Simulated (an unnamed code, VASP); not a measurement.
# One calculation of TaSi4W, two programs

```
Ta Si W
1.0
     0.00000    3.44332    3.44332
     3.44332    0.00000    3.44332
     3.44332    3.44332    0.00000
Ta Si W
1 4 1
Direct
  0.00000 0.00000 0.00000
  0.87391 0.37536 0.37536
  0.37536 0.37536 0.37536
  0.37536 0.87391 0.37536
  0.37536 0.37536 0.87391
  0.75000 0.75000 0.75000
```

Change from the starting cell: species swapped into the ErCu4Ag type (F-43m, No. 216).

Alike in both runs: functional PBE; k mesh 4 × 4 × 4; occupations gaussian, width 0.2 eV; no spin polarisation.

The unnamed code relaxed the structure, and its values are those at the end. VASP's run is a single point on that final structure, the one shown.

|  | VASP | unnamed code |
| --- | --- | --- |
| version | VASP 6.6.1 | unnamed code |
| potentials or method | VASP PAW PBE potentials, release 64 (Ta_pv, Si, W_sv) | scalar-relativistic, plane waves, PAW |
| plane-wave cutoff (eV) | 500 | 420 |
| valence electrons in the cell | 41 | 43 |

|  | VASP | unnamed code | unnamed code less VASP |
| --- | --- | --- | --- |
| gap on the k mesh at the Fermi level (eV) | none | none | - |
| pressure (GPa) | -0.2 | -0.1 | +0.02 |
| rms of the force components (eV/Å) | 0.011 | 0.011 | +0.0004 |

A gap of «none» marks a metal or a gap that the smearing closes. The functional is the same, so the differences come from potentials, cutoffs and numerics. VASP's potentials hold 41 valence electrons a cell and the unnamed code's 43, so a difference there can come from the potentials and not from the codes.

The k mesh is coarse, so the values compare programs but aren't converged. Spin-orbit coupling is off throughout.

Cost of the runs:

- unnamed code: 11 s of wall time on 1 thread of an Intel Xeon at 2.7 GHz, started by `dft run input.yaml --threads 1 --pin off --max-ram 2560MiB --backend cpu --events-out ev --progress --plain --runs-dir out`.

Each run was timed once on a shared host, so it is rough. The unnamed code's time covers its whole relaxation, of 4 steps. The unnamed code was a development build.
